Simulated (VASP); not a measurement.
A run of VASP 6.6.1 is set up as follows.

INCAR

```
SYSTEM = InP
PREC = Accurate ; ENCUT = 500
EDIFF = 1E-6 ; ISMEAR = 0
SIGMA = 0.02 ; LREAL = .FALSE.
LASPH = .TRUE. ; NELM = 120
ALGO = Normal ; ISIF = 2
LWAVE = .FALSE. ; LCHARG = .FALSE.
GGA = PE ; NBANDS = 16
GGA_COMPAT = .FALSE.
```

The input KPOINTS:

```
regular mesh
0
G
  10 10 10
  0 0 0
```

POSCAR

```
InP
1.0
    0.0000000000      2.9497573434      3.0058212499
    2.9497573434      0.0000000000      3.0058212499
    2.9497573434      2.9497573434      0.0000000000
In P
1 1
Direct
    0.0000000000      0.0000000000      0.0000000000
    0.2500000000      0.2500000000      0.2500000000
```

Potentials or basis: VASP PAW PBE potentials, release 64 (In_d, P).

Command:

```console
$ cat potpaw_PBE.64/In_d/POTCAR potpaw_PBE.64/P/POTCAR > POTCAR
$ mpirun -np 1 vasp_std > vasp.out
```

Predict the band gap on the k mesh.

0.47 eV.

Predict the pressure.

0.6 GPa.

Stress tensor (GPa, compression positive):
```
0.91 0.00 0.00
0.00 0.91 0.00
0.00 0.00 0.11
```

Caveat: the cell differs from its parent crystal (strained cell); semilocal functionals underestimate gaps, and a narrow one can read as zero; spin-orbit coupling is left out, which moves the levels of the heavy elements.

Cost: the PBE single point behind this (2 atoms in its input) took 40 s on one MPI rank of Intel Xeon (Emerald Rapids). The host was shared with other jobs.
